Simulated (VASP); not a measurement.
The system is GaSb.

```
Ga Sb
1.0
     0.03832    3.06588    3.06588
     3.06588    0.03832    3.06588
     3.10420    3.10420    0.00000
Ga Sb
1 1
Direct
  0.00165 0.00165 0.99835
  0.24835 0.24835 0.25165
```

This cell differs from its parent crystal: shear xy strain +2.5%.

Base run:

* Program: VASP 6.6.1
* Functional: PBE
* Potentials or basis: VASP PAW PBE potentials, release 64 (Ga_d, Sb)
* Cutoff: 520 eV
* k mesh: 8 × 8 × 8
* Occupations: fermi-dirac, width 0.02 eV
* Spin: no spin polarisation

Its results: band gap on the k mesh 0.04 eV, direct; pressure 2.1 GPa; largest force 0.029 eV/Å.

Question: The run is repeated on the same cell with these changes: functional from PBE to r2SCAN; further incar settings from ALGO = Normal; EDIFF = 1e-07; NBANDS = 16 to ALGO = Normal; EDIFF = 1e-06; NBANDS = 16. What comes out?

Answer: Band gap on the k mesh 0.29 eV, direct; pressure 0.1 GPa; largest force 0.005 eV/Å.

Caveats: spin-orbit coupling is left out, which moves the levels of the heavy elements; the PAW data sets were made with another functional, which shifts forces and pressure a little (some runs).

A k mesh can miss the band edges.

Wall time of the runs with 2 atoms in the input: PBE single point, 81 s; r2SCAN single point, 4.6 min. They ran on one MPI rank of AMD EPYC 7R43 (Zen 3). Launch command: `mpirun -np 1 vasp_std > vasp.out`. Each time covers all that its run computed. The hosts were shared with other jobs.
